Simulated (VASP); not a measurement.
# BAs (F-43m) in VASP: a series of runs

BAs is run at these levels: LDA; tasks: single point.

Everything below comes from runs of VASP 6.6.1. Logs are shortened: lines on timing, memory, paths and dates and some standing lists are left out, and cuts for length are marked.

## (1) The cell of the first run

The structure is cubic, space group F-43m (No. 216). Conventional cell: a = 4.550 Å, b = 4.550 Å, c = 4.550 Å, α = 90.00°, β = 90.00°, γ = 90.00°. Within 2.6 Å of B (site symmetry -43m) lie 4 As at 1.97 Å. Within 2.6 Å of As (site symmetry -43m) lie 4 B at 1.97 Å.

## (2) Single point, LDA

File INCAR:

```
SYSTEM = BAs
PREC     = Accurate       ! precision mode
ENCUT    = 500            ! plane-wave cutoff, eV
EDIFF    = 1E-6           ! SCF threshold, eV
ISMEAR   = 0              ! smearing method
SIGMA    = 0.01           ! smearing width, eV
LREAL    = .FALSE.        ! projectors in reciprocal space
LASPH    = .TRUE.         ! aspherical terms in the spheres
NELM     = 120            ! most SCF steps
ALGO     = Normal         ! electronic algorithm
ISIF     = 2              ! what is computed and relaxed
LWAVE    = .FALSE.        ! write WAVECAR
LCHARG   = .FALSE.        ! write CHGCAR
NBANDS   = 11             ! bands
GGA_COMPAT= .FALSE.
```

File KPOINTS:

```
regular mesh
0
G
  10 10 10
  0 0 0
```

File POSCAR:

```
BAs
1.0
    0.0000000000      2.2748372359      2.2748372359
    2.2748372359      0.0000000000      2.2748372359
    2.2748372359      2.2748372359      0.0000000000
B As
1 1
Direct
    0.0000000000      0.0000000000      0.0000000000
    0.7500000000      0.7500000000      0.7500000000
```

Potentials or basis: VASP PAW LDA potentials, release 64 (B, As).

Run with:

```
> cat potpaw_LDA.64/B/POTCAR potpaw_LDA.64/As/POTCAR > POTCAR
> mpirun -np 1 vasp_std > vasp.out
```

OUTCAR:

```text
SYSTEM = BAs
   PREC = Accurate
   ENCUT = 500
   EDIFF = 1E-6
   ISMEAR = 0
   LREAL = .FALSE.
   LASPH = .TRUE.
   NELM = 120
   ISIF = 2

 ion  position               nearest neighbor table
   1  0.000  0.000  0.000-   2 1.97   2 1.97   2 1.97   2 1.97
   2  0.750  0.750  0.750-   1 1.97   1 1.97   1 1.97   1 1.97

  LATTYP: Found a face centered cubic cell.
 ALAT       =     4.5496744718

  Lattice vectors:

 A1 = (   0.0000000000,   2.2748372359,   2.2748372359)
 A2 = (   2.2748372359,   0.0000000000,   2.2748372359)
 A3 = (   2.2748372359,   2.2748372359,   0.0000000000)

Analysis of symmetry for initial positions (statically):
=====================================================================
 Subroutine PRICEL returns:
 Original cell was already a primitive cell.

 Routine SETGRP: Setting up the symmetry group for a
 face centered cubic supercell.

 Subroutine GETGRP returns: Found 24 space group operations
 (whereof 24 operations were pure point group operations)
 out of a pool of 48 trial point group operations.

The static configuration has the point symmetry T_d .

Analysis of symmetry for dynamics (positions and initial velocities):
=====================================================================
 Subroutine PRICEL returns:
 Original cell was already a primitive cell.

 Routine SETGRP: Setting up the symmetry group for a
 face centered cubic supercell.

 Subroutine GETGRP returns: Found 24 space group operations
 (whereof 24 operations were pure point group operations)
 out of a pool of 48 trial point group operations.

The dynamic configuration has the point symmetry T_d .

 Subroutine INISYM returns: Found 24 space group operations
 (whereof 24 operations are pure point group operations),
 and found     1 'primitive' translations

----------------------------------------------------------------------------------------

                                     Primitive cell

  volume of cell :      23.5440

  direct lattice vectors                    reciprocal lattice vectors
     0.000000000  2.274837236  2.274837236    -0.219795945  0.219795945  0.219795945
     2.274837236  0.000000000  2.274837236     0.219795945 -0.219795945  0.219795945
     2.274837236  2.274837236  0.000000000     0.219795945  0.219795945 -0.219795945

  length of vectors
     3.217105671  3.217105671  3.217105671     0.380697744  0.380697744  0.380697744

  position of ions in fractional coordinates (direct lattice)
     0.000000000  0.000000000  0.000000000
     0.750000000  0.750000000  0.750000000

  ion indices of the primitive-cell ions
[... 72 lines left out ...]
   LASPH  =      T    aspherical Exc in radial PAW
   ENCUT  =  500.0 eV  36.75 Ry    6.06 a.u.   5.87  5.87  5.87*2*pi/ulx,y,z
   NELM   =    120;   NELMIN=  2; NELMDL= -5     # of ELM steps
   EDIFF  = 0.1E-05   stopping-criterion for ELM
   LREAL  =      F    real-space projection
[... 7 lines left out ...]
   TEBEG  =    0.0;   TEEND  =   0.0 temperature during run
   PSTRESS=    0.0 pullay stress
   NELECT =       8.0000    total number of electrons
   NUPDOWN=      -1.0000    fix difference up-down
   EMIN   =  10.00;   EMAX   =-10.00  energy-range for DOS
   EFERMI =   0.00;   METHOD = LEGACY
   ISMEAR =     0;   SIGMA  =   0.01  broadening in eV -4-tet -1-fermi 0-gaus
   EFERMI_NEDOS =   21; number of points for ismear=-14 and -15
   IALGO  =     38    algorithm
   IMIX   =      4    mixing-type and parameters
     AMIX     =   0.40;   BMIX     =  1.00
     AMIX_MAG =   1.60;   BMIX_MAG =  1.00
  volume/ion in A,a.u.               =      11.77        79.44
  Fermi-wavevector in a.u.,A,eV,Ry     =   1.142382  2.158788 17.756086  1.305036
  Thomas-Fermi vector in A             =   2.279080
   LORBIT       =      0    0 simple, 1 ext, 2 COOP (PROOUT), +10 PAW based schemes
   GGA     = CA    functional components
   LHFCALC =     F    Hartree Fock is set to
   AEXX    =    0.0000 exact exchange contribution
   IVDW    =     0    specifies the selected vdW correction
   LEPSILON=     F    determine dielectric tensor
   LRPA    =     F    only Hartree local field effects (RPA)
 non-spin polarized calculation
 Gauss-broadening in eV      SIGMA  =   0.01
  energy-cutoff  :      500.00
  volume of cell :       23.54
 maximum number of plane-waves:       610
   NGX = 11   NGY = 11   NGZ = 11

 number of electron       7.9999999 magnetization

 Free energy of the ion-electron system (eV)
  ---------------------------------------------------
  ext. energy  EPLUGINS =         0.00000000
  ---------------------------------------------------
  free energy    TOTEN  =       -12.71834492 eV

  energy without entropy =      -12.71834492  energy(sigma->0) =      -12.71834492

 E-fermi :   8.0368     XC(G=0): -11.4044

 val. band max:        7.9128947379   @ k =   0.0000   0.0000   0.0000
 cond. band min:       8.8985590072   @ k =   0.4000   0.4000   0.0000
 fundamental gap:      0.9856642693
 Fermi energy:         8.0368114267

 k-point     1 :       0.0000    0.0000    0.0000
  band No.  band energies     occupation
      1      -8.8761      2.00000
      2       7.9129      2.00000
      3       7.9129      2.00000
      4       7.9129      2.00000
      5      11.3696      0.00000
      6      11.3696      0.00000
      7      11.3696      0.00000
      8      14.5374      0.00000
      9      18.0792      0.00000
     10      21.5819      0.00000
     11      21.5819      0.00000
[... 309 lines left out ...]
 k-point    24 :       0.4000    0.3000    0.0000
  band No.  band energies     occupation
      1      -5.8368      2.00000
      2       1.0991      2.00000
      3       3.3028      2.00000
      4       3.8731      2.00000
      5       9.4921      0.00000
      6      11.2678      0.00000
      7      17.7820      0.00000
      8      17.8971      0.00000
      9      21.1385      0.00000
     10      24.8326      0.00000
     11      25.5755      0.00000

 [... further k-points ...]
[... 5 lines left out ...]
  --------------------------------------------------------------------------------------
  -------------------------------------------------------------------------------------
  Total        3.4702722      3.4702722      3.4702722     -0.0000000     -0.0000000      0.0000000
  in kB      236.1528207    236.1528207    236.1528207     -0.0000000     -0.0000000      0.0000000
  external PRESSURE =     236.1528207 kB  Pullay stress =       0.0000000 kB

 VOLUME and BASIS-vectors are now :
 -----------------------------------------------------------------------------
  energy-cutoff  :      500.00
  volume of cell :       23.54
      direct lattice vectors                 reciprocal lattice vectors
     0.000000000  2.274837236  2.274837236    -0.219795945  0.219795945  0.219795945
     2.274837236  0.000000000  2.274837236     0.219795945 -0.219795945  0.219795945
     2.274837236  2.274837236  0.000000000     0.219795945  0.219795945 -0.219795945

 POSITION                                       TOTAL-FORCE (eV/Angst)
 -----------------------------------------------------------------------------------
      0.00000      0.00000      0.00000         0.000000      0.000000      0.000000
      3.41226      3.41226      3.41226        -0.000000     -0.000000     -0.000000
 -----------------------------------------------------------------------------------
    total drift:                               -0.000000     -0.000000     -0.000000

  FREE ENERGIE OF THE ION-ELECTRON SYSTEM (eV)
  ---------------------------------------------------
  free  energy   TOTEN  =       -12.7183449164 eV

  energy  without entropy=      -12.7183449164  energy(sigma->0) =      -12.71834492
```

Run time: 14 s. Hardware: 1 thread of Intel Xeon 8481C, shared host; peak memory 0.13 GiB.

Results:

| Item | Value |
| --- | --- |
| Free energy | -12.7183 eV |
| Pressure | 23.6 GPa |
| Band gap on the k mesh | 0.99 eV (least direct gap 3.46 eV) |

Caveat: the cell stands under pressure. A k mesh can miss the band edges.

## (3) Single point, LDA

This run uses another cell than the first one, of 11.39 Å³/atom.

File INCAR:

```
SYSTEM = BAs
  PREC = Accurate
  ENCUT = 500
  EDIFF = 1E-6
  ISMEAR = 0
  SIGMA = 0.01
  LREAL = .FALSE.
  LASPH = .TRUE.
  NELM = 120
  ALGO = Normal
  ISIF = 2
  LWAVE = .FALSE.
  LCHARG = .TRUE.
  LELF = .TRUE.
  LVHAR = .TRUE.
  NBANDS = 11
  GGA_COMPAT = .FALSE.
```

File KPOINTS:

```
Automatic mesh
0
G
  10 10 10
  0 0 0
```

File POSCAR:

```
BAs
1.0
    0.0000000000      2.2501114625      2.2501114625
    2.2501114625      0.0000000000      2.2501114625
    2.2501114625      2.2501114625      0.0000000000
B As
1 1
Direct
    0.0000000000      0.0000000000      0.0000000000
    0.7500000000      0.7500000000      0.7500000000
```

Potentials or basis: VASP PAW LDA potentials, release 64 (B, As).

Run with:

```
> cat potpaw_LDA.64/B/POTCAR potpaw_LDA.64/As/POTCAR > POTCAR
> mpirun -np 1 vasp_std > vasp.out
```

Run time: 6.1 s. Hardware: 1 thread of Intel Xeon 8481C, shared host; peak memory 0.13 GiB.

Results (log left out):

| Quantity | Value |
| --- | --- |
| Free energy | -12.5871 eV |
| Pressure | 31.9 GPa |
| Band gap on the k mesh | 0.95 eV (least direct gap 3.51 eV) |

Levels at points of the mesh, in eV from the valence-band top:
| k point | band 1 | band 2 | band 3 | band 4 | band 5 | band 6 | band 7 | band 8 |
| --- | --- | --- | --- | --- | --- | --- | --- | --- |
| (0.00, 0.00, 0.00) | -17.13 | 0.00 | 0.00 | 0.00 | 3.51 | 3.51 | 3.51 | 7.07 |
| (0.50, 0.00, 0.00) | -13.57 | -10.18 | -2.14 | -2.14 | 3.85 | 4.96 | 4.96 | 8.99 |
| (0.50, 0.50, 0.00) | -12.01 | -9.50 | -4.87 | -4.87 | 1.18 | 1.18 | 13.03 | 13.03 |

Caveat: the cell stands under pressure.

(Continued in part 2 of 2.)
